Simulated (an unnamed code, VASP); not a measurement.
Hf2CO2: VASP beside the unnamed code

The input INCAR:

```
SYSTEM = Hf2CO2
PREC = Accurate ; ENCUT = 520
EDIFF = 1E-6 ; ISMEAR = 0
SIGMA = 0.04 ; LREAL = .False.
LASPH = .True. ; NELM = 120
ALGO = Normal ; ISIF = 2
LWAVE = .False. ; LCHARG = .False.
LDIPOL = .True. ; IDIPOL = 3
DIPOL = 0.5 0.5 0.620 ; GGA = PS
NBANDS = 26 ; GGA_COMPAT = .False.
NELMDL = -8
```

File KPOINTS:

```
regular mesh
0
Gamma
  12 12 1
  0 0 0
```

Contents of POSCAR:

```
Hf2CO2
1.0
    3.2446082269      0.0000000000      0.0000000000
   -1.6223041134      2.8099131499      0.0000000000
    0.0000000000      0.0000000000     25.9800000000
O Hf C
2 2 1
Direct
    0.0000000000      0.0000000000      0.5315957635
    0.3333333333      0.6666666667      0.7088085242
    0.3333333333      0.6666666667      0.5671900608
    0.0000000000      0.0000000000      0.6731163303
    0.6666666667      0.3333333333      0.6201496742
```

Input for the unnamed code:

```yaml
crystal:
  lattice:
    - [3.2446082269, 0.0, 0.0]
    - [-1.6223041134, 2.8099131499, 0.0]
    - [0.0, 0.0, 25.98]
  atoms:
    - { symbol: O, position: [0.0, 0.0, 0.5315957635] }
    - { symbol: Hf, position: [0.3333333333, 0.6666666667, 0.5671900608] }
    - { symbol: C, position: [0.6666666667, 0.3333333333, 0.6201496742] }
    - { symbol: Hf, position: [0.0, 0.0, 0.6731163303] }
    - { symbol: O, position: [0.3333333333, 0.6666666667, 0.7088085242] }
basis:
  ecutwfc: 420
kpoints:
  mp_grid: { grid: [12, 12, 1] }
hamiltonian:
  xc: pbesol
  pseudopotentials: { kind: paw, paw: { folder: soft_1 } }
scf:
  occupations: { method: gaussian, width: 0.04 }
  n_extra_bands: 7
  max_iter: 160
output:
  forces: true
  eigenvalues: true
efield:
  axis: 3
  dipole_correction: true
```

Alike in both runs: task single point; functional PBEsol; k mesh 12 × 12 × 1; occupations gaussian, width 0.04 eV; no spin polarisation.

|  | VASP | unnamed code |
| --- | --- | --- |
| version | VASP 6.6.1 | unnamed code |
| potentials or method | VASP PAW PBE potentials, release 64 (O, Hf_pv, C), cutoff 520 eV | scalar-relativistic, plane waves, PAW |
| valence electrons in the cell | 36 | 68 |

VASP gave:

```
gap on the k mesh at the Fermi level (eV) : 0.94
least direct gap on the mesh (eV)         : 2.09
rms of the force components (eV/Å)        : 0.071
```

Problem. What did the unnamed code give for the same quantities?

Solution. gap on the k mesh at the Fermi level (eV): 0.90; least direct gap on the mesh (eV): 2.08; rms of the force components (eV/Å): 0.070.

VASP's potentials were made for PBE, not for PBEsol, and the unnamed code warns of the same on its side. The functional is the same, so the differences come from potentials, cutoffs and numerics. VASP's potentials hold 36 valence electrons a cell and the unnamed code's 68, so a difference there can come from the potentials and not from the codes.

Neither program's run includes spin-orbit coupling.

Run times:

- unnamed code: 11 s of wall time on 2 threads of an Intel Xeon 6975P-C (Granite Rapids), started by `dft run input.yaml --threads 2 --pin off --max-ram 5120MiB --backend cpu --events-out ev --progress --plain --runs-dir out`.

Each time is that of a single run on a host shared with other jobs, which can slow it. A run may also have computed things that aren't shown. The unnamed code was a development build. These times show the scale of the cost.
